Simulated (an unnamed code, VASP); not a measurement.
Two plane-wave programs on Yb

```
Yb
1.0
     0.00000    2.60966    2.60966
     2.60966    0.00000    2.60966
     2.60966    2.60966    0.00000
Yb
1
Direct
  0.00000 0.00000 0.00000
```

Alike in both runs: task single point; functional r2SCAN; k mesh 10 × 10 × 10; no spin polarisation.

|  | VASP | unnamed code |
| --- | --- | --- |
| version | VASP 6.6.1 | unnamed code |
| potentials or method | VASP PAW PBE potentials, release 64 (Yb) | plane waves (500 eV) with PAW, scalar-relativistic |
| plane-wave cutoff (eV) | 520 | 500 |
| occupations | methfessel-paxton of order 1, width 0.3 eV | cold, width 0.3 eV |
| valence electrons in the cell | 24 | 24 |

|  | VASP | unnamed code | unnamed code less VASP |
| --- | --- | --- | --- |
| pressure (GPa) | -0.6 | -0.6 | -0.06 |

VASP's potentials were made for PBE, not for r2SCAN. The unnamed code's warnings: rising crossing taken.

Spin-orbit coupling is off throughout.

Time and hardware:

- unnamed code: 3.8 s of wall time on 2 threads of an Arm Neoverse V2, started by `dft run input.yaml --threads 2 --pin off --max-ram 5120MiB --backend cpu --events-out ev --progress --plain --runs-dir out`.

Each time is that of a single run on a shared host, so it is rough. A run may also have computed things that aren't shown. The unnamed code was a development build. These times show the scale of the cost.
